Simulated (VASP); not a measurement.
# Fe: single point with RPBE

Fe:

```
Fe
1.0
     3.83399    0.00000    0.00000
    -1.91700    3.32034    0.00000
     0.00000    0.00000    2.40993
Fe
3
Direct
  0.00000 0.00000 0.00000
  0.33333 0.66667 0.50000
  0.66667 0.33333 0.50000
```

This cell differs from its parent crystal: volume scaled by 0.96.

```json
{
  "Program": "VASP 6.6.1",
  "Task": "single point",
  "Functional": "RPBE",
  "Potentials or basis": "VASP PAW PBE potentials, release 64 (Fe)",
  "Cutoff": "520 eV",
  "k mesh": "11 × 11 × 14",
  "Occupations": "fermi-dirac, width 0.1 eV",
  "Spin": "no spin polarisation"
}
```

```yaml
Pressure: 10.8 GPa
Band_gap_on_the_k_mesh: zero (band 12 reaches 7.85 eV, above the bottom of band 13 at 6.33 eV)
```

Stress tensor (GPa, compression positive):
```
11.22  0.00  0.00
 0.00 11.22  0.00
 0.00  0.00  9.89
```

Levels at points of the mesh, in eV from the Fermi level:
```csv
k point,band 9,band 10,band 11,band 12,band 13,band 14,band 15,band 16
"(0.00, 0.00, 0.00)",-1.35,-1.35,-0.87,-0.87,-0.79,-0.79,0.97,0.97
"(0.00, 0.00, 0.50)",-1.32,-1.32,0.42,0.42,0.78,0.78,1.42,2.25
```

It took 2 min on 1 thread of AMD EPYC 7R43 64-Core Processor (Zen 3), with other jobs on the host, peak memory 0.15 GiB.

Caveat: the PAW data sets were made with another functional, which shifts forces and pressure a little; the run has no spin polarisation. Spin polarisation is off, so any magnetic state and its effect on volume and gap are missing.
